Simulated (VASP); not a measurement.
# KRe3 (Fm-3m) in VASP: a series of runs, part 2 of 2

VASP 6.6.1.

### Step 3. Single point, PBE+D3(BJ)

This run uses another cell than the first one, of 15.78 Å³/atom.

File INCAR:

```
PREC = Accurate
ENCUT = 600
EDIFF = 1E-6
ISMEAR = 0
SIGMA = 0.1
LREAL = F
LASPH = T
NELM = 120
ALGO = Normal
ISIF = 2
LWAVE = F
LCHARG = T
GGA = PE
IVDW = 12
LELF = T
LVHAR = T
NBANDS = 23
GGA_COMPAT = F
```

File KPOINTS:

```
regular mesh
0
Gamma
  6 6 6
```

File POSCAR:

```
KRe3
1.0
    0.0000000000      3.1599379552      3.1599379552
    3.1599379552      0.0000000000      3.1599379552
    3.1599379552      3.1599379552      0.0000000000
K Re
1 3
Direct
    0.0000000000      0.0000000000      0.0000000000
    0.5000000000      0.5000000000      0.5000000000
    0.2500000000      0.2500000000      0.2500000000
    0.7500000000      0.7500000000      0.7500000000
```

Potentials or basis: VASP PAW PBE potentials, release 64 (K_sv, Re).

The run is started by

```console
cat potpaw_PBE.64/K_sv/POTCAR potpaw_PBE.64/Re/POTCAR > POTCAR
mpirun -np 1 vasp_std > vasp.out
```

OUTCAR:

```text
PREC = Accurate
   ENCUT = 600
   EDIFF = 1E-6
   ISMEAR = 0
   LREAL = F
   LASPH = T
   NELM = 120
   ISIF = 2
   GGA = PE
   IVDW = 12
 IVDW          = 12

 ion  position               nearest neighbor table
   1  0.000  0.000  0.000-   4 2.74   4 2.74   4 2.74   3 2.74   4 2.74   3 2.74   3 2.74   3 2.74
                             2 3.16   2 3.16   2 3.16   2 3.16   2 3.16   2 3.16
   2  0.500  0.500  0.500-   3 2.74   3 2.74   3 2.74   3 2.74   4 2.74   4 2.74   4 2.74   4 2.74
                             1 3.16   1 3.16   1 3.16   1 3.16   1 3.16   1 3.16
   3  0.250  0.250  0.250-   1 2.74   1 2.74   1 2.74   1 2.74   2 2.74   2 2.74   2 2.74   2 2.74
                             4 3.16   4 3.16   4 3.16   4 3.16   4 3.16   4 3.16
   4  0.750  0.750  0.750-   2 2.74   2 2.74   2 2.74   1 2.74   2 2.74   1 2.74   1 2.74   1 2.74
                             3 3.16   3 3.16   3 3.16   3 3.16   3 3.16   3 3.16

  LATTYP: Found a face centered cubic cell.
 ALAT       =     6.3198759104

  Lattice vectors:

 A1 = (   0.0000000000,   3.1599379552,   3.1599379552)
 A2 = (   3.1599379552,   0.0000000000,   3.1599379552)
 A3 = (   3.1599379552,   3.1599379552,   0.0000000000)

Analysis of symmetry for initial positions (statically):
=====================================================================
 Subroutine PRICEL returns:
 Original cell was already a primitive cell.

 Routine SETGRP: Setting up the symmetry group for a
 face centered cubic supercell.

 Subroutine GETGRP returns: Found 48 space group operations
 (whereof 48 operations were pure point group operations)
 out of a pool of 48 trial point group operations.

The static configuration has the point symmetry O_h .

Analysis of symmetry for dynamics (positions and initial velocities):
=====================================================================
 Subroutine PRICEL returns:
 Original cell was already a primitive cell.

 Routine SETGRP: Setting up the symmetry group for a
 face centered cubic supercell.

 Subroutine GETGRP returns: Found 48 space group operations
 (whereof 48 operations were pure point group operations)
 out of a pool of 48 trial point group operations.

The dynamic configuration has the point symmetry O_h .

 Subroutine INISYM returns: Found 48 space group operations
 (whereof 48 operations are pure point group operations),
 and found     1 'primitive' translations

----------------------------------------------------------------------------------------

                                     Primitive cell

  volume of cell :      63.1053

  direct lattice vectors                    reciprocal lattice vectors
     0.000000000  3.159937955  3.159937955    -0.158230955  0.158230955  0.158230955
     3.159937955  0.000000000  3.159937955     0.158230955 -0.158230955  0.158230955
     3.159937955  3.159937955  0.000000000     0.158230955  0.158230955 -0.158230955

  length of vectors
     4.468827113  4.468827113  4.468827113     0.274064053  0.274064053  0.274064053

  position of ions in fractional coordinates (direct lattice)
     0.000000000  0.000000000  0.000000000
     0.500000000  0.500000000  0.500000000
     0.250000000  0.250000000  0.250000000
     0.750000000  0.750000000  0.750000000

  ion indices of the primitive-cell ions
   primitive index   ion index
[... 28 lines left out ...]

 Found     16 irreducible k-points:

 Following reciprocal coordinates:
            Coordinates               Weight
  0.000000  0.000000  0.000000      1.000000
  0.166667  0.000000  0.000000      8.000000
  0.333333  0.000000  0.000000      8.000000
  0.500000  0.000000  0.000000      4.000000
  0.166667  0.166667  0.000000      6.000000
  0.333333  0.166667  0.000000     24.000000
[... 8 lines left out ...]
 -0.333333  0.333333  0.166667     24.000000
 -0.333333  0.500000  0.166667     12.000000
   k-points           NKPTS =     16   k-points in BZ     NKDIM =     16   number of bands    NBANDS=     23
   number of dos      NEDOS =    301   number of ions     NIONS =      4
   total plane-waves  NPLWV =  46656
   dimension x,y,z NGX =    36 NGY =   36 NGZ =   36
   dimension x,y,z NGXF=    72 NGYF=   72 NGZF=   72
   ions per type =               1   3
   NGX,Y,Z   is equivalent  to a cutoff of  13.39, 13.39, 13.39 a.u.
   NGXF,Y,Z  is equivalent  to a cutoff of  26.78, 26.78, 26.78 a.u.
 SYSTEM =  unknown system
   PREC   = accura    normal or accurate (medium, high low for compatibility)
   ISTART =      0    job   : 0-new  1-cont  2-samecut
   ICHARG =      2    charge: 1-file 2-atom 10-const
   ISPIN  =      1    spin polarized calculation?
   LNONCOLLINEAR =      F non collinear calculations
   LSORBIT =      F    spin-orbit coupling
   LASPH  =      T    aspherical Exc in radial PAW
   ENCUT  =  600.0 eV  44.10 Ry    6.64 a.u.   8.93  8.93  8.93*2*pi/ulx,y,z
   NELM   =    120;   NELMIN=  2; NELMDL= -5     # of ELM steps
   EDIFF  = 0.1E-05   stopping-criterion for ELM
   LREAL  =      F    real-space projection
   EDIFFG = 0.1E-04   stopping-criterion for IOM
   NSW    =      0    number of steps for IOM
   IBRION =     -1    ionic relax: 0-MD 1-quasi-New 2-CG
   NFREE  =      0    steps in history (QN), initial steepest desc. (CG)
   ISIF   =      2    stress and relaxation
   ISYM   =      2    0-nonsym 1-usesym 2-fastsym
   POTIM  = 0.5000    time-step for ionic-motion
   TEBEG  =    0.0;   TEEND  =   0.0 temperature during run
   PSTRESS=    0.0 pullay stress
   NELECT =      30.0000    total number of electrons
   NUPDOWN=      -1.0000    fix difference up-down
   EMIN   =  10.00;   EMAX   =-10.00  energy-range for DOS
   EFERMI =   0.00;   METHOD = LEGACY
   ISMEAR =     0;   SIGMA  =   0.10  broadening in eV -4-tet -1-fermi 0-gaus
   EFERMI_NEDOS =   21; number of points for ismear=-14 and -15
   IALGO  =     38    algorithm
   IMIX   =      4    mixing-type and parameters
     AMIX     =   0.40;   BMIX     =  1.00
     AMIX_MAG =   1.60;   BMIX_MAG =  1.00
  volume/ion in A,a.u.               =      15.78       106.46
  Fermi-wavevector in a.u.,A,eV,Ry     =   1.277694  2.414491 22.211521  1.632501
  Thomas-Fermi vector in A             =   2.410279
   LORBIT       =      0    0 simple, 1 ext, 2 COOP (PROOUT), +10 PAW based schemes
   GGA     = PE    functional components
   LHFCALC =     F    Hartree Fock is set to
   AEXX    =    0.0000 exact exchange contribution
   IVDW    =    12    specifies the selected vdW correction
   LEPSILON=     F    determine dielectric tensor
   LRPA    =     F    only Hartree local field effects (RPA)
 non-spin polarized calculation
 Gauss-broadening in eV      SIGMA  =   0.10
  energy-cutoff  :      600.00
  volume of cell :       63.11
 maximum number of plane-waves:      2126
   NGX = 17   NGY = 17   NGZ = 17

 number of electron      30.0000000 magnetization

 Free energy of the ion-electron system (eV)
  ---------------------------------------------------
  ext. energy  EPLUGINS =         0.00000000
  ---------------------------------------------------
  free energy    TOTEN  =       -31.88483816 eV

  energy without entropy =      -31.87110462  energy(sigma->0) =      -31.87797139

 E-fermi :   6.3456     XC(G=0): -12.8274

 val. band max:        6.3094818316   @ k =   0.3333   0.1667   0.0000
 cond. band min:       6.3579550198   @ k =   0.3333   0.0000   0.0000
 fundamental gap:      0.0484731883
 Fermi energy:         6.3456210574

 k-point     1 :       0.0000    0.0000    0.0000
  band No.  band energies     occupation
      1     -23.1633      2.00000
      2      -7.2064      2.00000
      3      -7.2064      2.00000
      4      -7.2064      2.00000
      5      -1.2579      2.00000
      6       1.4962      2.00000
[... 405 lines left out ...]
     22       9.7662      0.00000
     23      10.1405      0.00000

------------------------ aborting loop because EDIFF is reached ----------------------------------------

 Edisp (eV)   -2.31562

 E8    (eV) :    -1.1811

  FORCE on cell =-STRESS in cart. coord.  units (eV):
  Direction    XX          YY          ZZ          XY          YZ          ZX
  --------------------------------------------------------------------------------------
  -------------------------------------------------------------------------------------
  Total       1.46070     1.46070     1.46070     0.00000     0.00000    -0.00000
  in kB      37.08566    37.08566    37.08566     0.00000     0.00000    -0.00000
  external pressure =       37.09 kB  Pullay stress =        0.00 kB

 VOLUME and BASIS-vectors are now :
 -----------------------------------------------------------------------------
  energy-cutoff  :      600.00
  volume of cell :       63.11
      direct lattice vectors                 reciprocal lattice vectors
     0.000000000  3.159937955  3.159937955    -0.158230955  0.158230955  0.158230955
     3.159937955  0.000000000  3.159937955     0.158230955 -0.158230955  0.158230955
     3.159937955  3.159937955  0.000000000     0.158230955  0.158230955 -0.158230955

 POSITION                                       TOTAL-FORCE (eV/Angst)
 -----------------------------------------------------------------------------------
      0.00000      0.00000      0.00000         0.000000      0.000000     -0.000000
      3.15994      3.15994      3.15994         0.000000      0.000000     -0.000000
      1.57997      1.57997      1.57997        -0.000000     -0.000000     -0.000000
      4.73991      4.73991      4.73991         0.000000      0.000000      0.000000
 -----------------------------------------------------------------------------------
    total drift:                               -0.000000      0.000000      0.000000

  FREE ENERGIE OF THE ION-ELECTRON SYSTEM (eV)
  ---------------------------------------------------
  free  energy   TOTEN  =       -34.2004571146 eV

  energy  without entropy=      -34.1867235803  energy(sigma->0) =      -34.19359035
```

Run time: 25 s. Hardware: 1 thread of Intel Xeon 8481C, shared host; peak memory 0.22 GiB.

What came out:

- Free energy: -34.2005 eV
- Pressure: 3.7 GPa
- Band gap on the k mesh: zero (bands 15 and 16 overlap by 2.03 eV)
- Dispersion energy per atom: -0.579 eV

Caveat: the cell stands under pressure; spin-orbit coupling is left out, which moves the levels of the heavy elements.

### Step 4. Single point, PBE+D3(BJ)

This run uses another cell than the first one, of 16.26 Å³/atom.

File INCAR:

```
SYSTEM = KRe3
  ALGO = Normal
  EDIFF = 1E-6
  ENCUT = 600
  GGA = PE
  GGA_COMPAT = .False.
  ISIF = 2
  ISMEAR = 0
  IVDW = 12
  LASPH = .True.
  LCHARG = .True.
  LELF = .True.
  LREAL = .False.
  LVHAR = .True.
  LWAVE = .False.
  NBANDS = 23
  NELM = 120
  PREC = Accurate
  SIGMA = 0.1
```

File KPOINTS:

```
k-points
0
Gamma
  6 6 6
  0 0 0
```

File POSCAR:

```
KRe3
1.0
    0.0000000000      3.1916982538      3.1916982538
    3.1916982538      0.0000000000      3.1916982538
    3.1916982538      3.1916982538      0.0000000000
K Re
1 3
Direct
    0.0000000000      0.0000000000      0.0000000000
    0.5000000000      0.5000000000      0.5000000000
    0.2500000000      0.2500000000      0.2500000000
    0.7500000000      0.7500000000      0.7500000000
```

The run is started by

```console
cat potpaw_PBE.64/K_sv/POTCAR potpaw_PBE.64/Re/POTCAR > POTCAR
mpirun -np 1 vasp_std > vasp.out
```

Run time: 48 s. Hardware: 1 thread of Intel Xeon 8481C, shared host; peak memory 0.22 GiB.

Results (log left out):

```
Free energy                : -34.2054 eV
Pressure                   : -2.7 GPa
Band gap on the k mesh     : zero (bands 15 and 16 overlap by 1.94 eV)
Dispersion energy per atom : -0.561 eV
```

Levels at points of the mesh, in eV from the Fermi level:
| k point | band 10 | band 11 | band 12 | band 13 | band 14 | band 15 | band 16 | band 17 | band 18 | band 19 |
| --- | --- | --- | --- | --- | --- | --- | --- | --- | --- | --- |
| (0.00, 0.00, 0.00) | -2.43 | -1.79 | -1.79 | -1.79 | 0.64 | 0.64 | 0.64 | 1.61 | 1.61 | 2.15 |
| (0.50, 0.00, 0.00) | -2.19 | -2.19 | -2.17 | -2.17 | -1.24 | -1.24 | -1.06 | 1.43 | 1.43 | 2.47 |
| (0.50, 0.50, 0.00) | -2.78 | -2.72 | -1.25 | -0.69 | -0.69 | 0.73 | 1.12 | 1.78 | 1.78 | 2.04 |

Caveat: spin-orbit coupling is left out, which moves the levels of the heavy elements.

### Step 5. Summary

| task | cell | gap on the mesh (eV) | pressure (GPa) |
| --- | --- | --- | --- |
| relaxation of cell and atoms | relaxed from a = 4.491 Å, angles 60.0°, 4 atoms | none | 0.0 |
| single point | a = 4.469 Å, angles 60.0°, 4 atoms | none | 3.7 |
| single point | a = 4.514 Å, angles 60.0°, 4 atoms | none | -2.7 |

Alike in all rows: level PBE+D3(BJ); potentials or basis VASP PAW PBE potentials, release 64 (K_sv, Re); no spin polarisation; k mesh 6 × 6 × 6; cutoff (eV) 600; smearing gaussian 0.1 eV.

Caveats: spin-orbit coupling is left out, which moves the levels of the heavy elements; the cell stands under pressure (at least some runs).

Total energies depend on the potentials used, so only differences within one code and one set of settings carry meaning.

The gap in the log of VASP goes by the Fermi energy; the results here count the filled bands.